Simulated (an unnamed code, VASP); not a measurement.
# One calculation of C, two programs

File INCAR:

```
ALGO = Normal
EDIFF = 1E-8
ENCUT = 520
GGA = PS
ISIF = 2
ISMEAR = 0
LASPH = T
LCHARG = F
LEFG = T
LREAL = F
LWAVE = F
NBANDS = 11
NELM = 100
PREC = Accurate
SIGMA = 0.01
```

File KPOINTS:

```
k-points
0
Gamma
  14 14 8
```

POSCAR

```
C
1.0
    2.1293959968     -1.2294225056     -0.0102474541
    2.1293959968      1.2294225056     -0.0102474541
   -1.3973001682      0.0000000000      3.6492604793
C
2
Direct
    0.8333462079      0.8333462079      0.0000376161
    0.1666537921      0.1666537921      0.9999623839
```

Input for the unnamed code:

```yaml
crystal:
  lattice:
    - [2.1293959968, -1.2294225056, -0.0102474541]
    - [2.1293959968, 1.2294225056, -0.0102474541]
    - [-1.3973001682, 0.0, 3.6492604793]
  atoms:
    - { symbol: C, position: [0.8333462079, 0.8333462079, 3.76161e-05] }
    - { symbol: C, position: [0.1666537921, 0.1666537921, 0.9999623839] }
basis:
  ecutwfc: 420
kpoints:
  mp_grid: { grid: [14, 14, 8] }
hamiltonian:
  xc: pbesol
scf:
  occupations: { method: fixed }
output:
  forces: true
  stress: true
  eigenvalues: true
  efg: {}
checkpoint:
  read: start.run
  write: ck
  compress: false
  write_wavefunctions: false
  write_every: 100000
```

Alike in both runs: task electric field gradients; functional PBEsol; k mesh 14 × 14 × 8; no spin polarisation.

|  | VASP | unnamed code |
| --- | --- | --- |
| version | VASP 6.6.1 | unnamed code |
| potentials or method | VASP PAW PBE potentials, release 64 (C) | scalar-relativistic, plane waves, PAW |
| plane-wave cutoff (eV) | 520 | 420 |
| occupations | gaussian, width 0.01 eV | fixed |
| valence electrons in the cell | 8 | 8 |

The unnamed code gave:

| Item | Value |
| --- | --- |
| gap on the k mesh at the Fermi level (eV) | 0.90 |
| least direct gap on the mesh (eV) | 0.90 |
| pressure (GPa) | 0.0 |
| traceless stress, the component that is largest in VASP (GPa) | 0.00 |
| size of Vzz on the site where it differs most (V/Å²) | 24.3 |

**Question.** What did VASP give for the same quantities?

**Answer.** gap on the k mesh at the Fermi level (eV): 0.90; least direct gap on the mesh (eV): 0.90; pressure (GPa): 0.6; traceless stress, the component that is largest in VASP (GPa): -0.69; size of Vzz on the site where it differs most (V/Å²): 31.7.

VASP's potentials were made for PBE, not for PBEsol.

Run times:

- unnamed code: 1.2 s of wall time on 1 thread of an AMD EPYC 9R45 (Zen 5), started by `dft run input.yaml --threads 1 --pin off --max-ram 3072MiB --backend cpu --events-out ev --progress --plain --runs-dir out`.

Each time is that of a single run on a shared host, so it is rough. A run may also have computed things that aren't shown. The unnamed code was a development build.
